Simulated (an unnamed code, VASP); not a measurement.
Rh in VASP and in the unnamed code

```xyz
2
Lattice="2.6396 0.0000 0.0000 -1.3198 2.2859 0.0000 0.0000 0.0000 4.6725" Properties=species:S:1:pos:R:3 pbc="T T T"
Rh    1.3198    0.7620    3.5044
Rh    0.0000    1.5240    1.1681
```

Alike in both runs: task single point; functional PBE; k mesh 30 × 30 × 16; occupations gaussian, width 0.15 eV; no spin polarisation.

|  | VASP | unnamed code |
| --- | --- | --- |
| version | VASP 6.6.1 | unnamed code |
| potentials or method | VASP PAW PBE potentials, release 64 (Rh_pv) | scalar-relativistic, plane waves, PAW |
| plane-wave cutoff (eV) | 500 | 420 |
| valence electrons in the cell | 30 | 34 |

```csv
,VASP,unnamed code,unnamed code less VASP
gap on the k mesh at the Fermi level (eV),none,none,-
pressure (GPa),2.4,2.3,-0.09
"traceless stress, the component that is largest in VASP (GPa)",-16.31,-16.29,+0.016
```

A gap of «none» marks a metal or a gap that the smearing closes. VASP's potentials hold 30 valence electrons a cell and the unnamed code's 34, so a difference there can come from the potentials and not from the codes.

How long it took:

|  | VASP | unnamed code |
| --- | --- | --- |
| wall time | not given | 10 s |
| run on | 1 core | 1 thread |
| processor | virtual AMD Turin | Intel Xeon Gold 6455B (Sapphire Rapids) |
| launch command | `mpirun -np 1 vasp_std > vasp.out` | `dft run input.yaml --threads 1 --pin off --max-ram 2560MiB --backend cpu --events-out ev --progress --plain --runs-dir out` |

Each run was timed once on a shared host, so it is rough. A run may also have computed things that aren't shown. The unnamed code was a development build. These times show the scale of the cost.
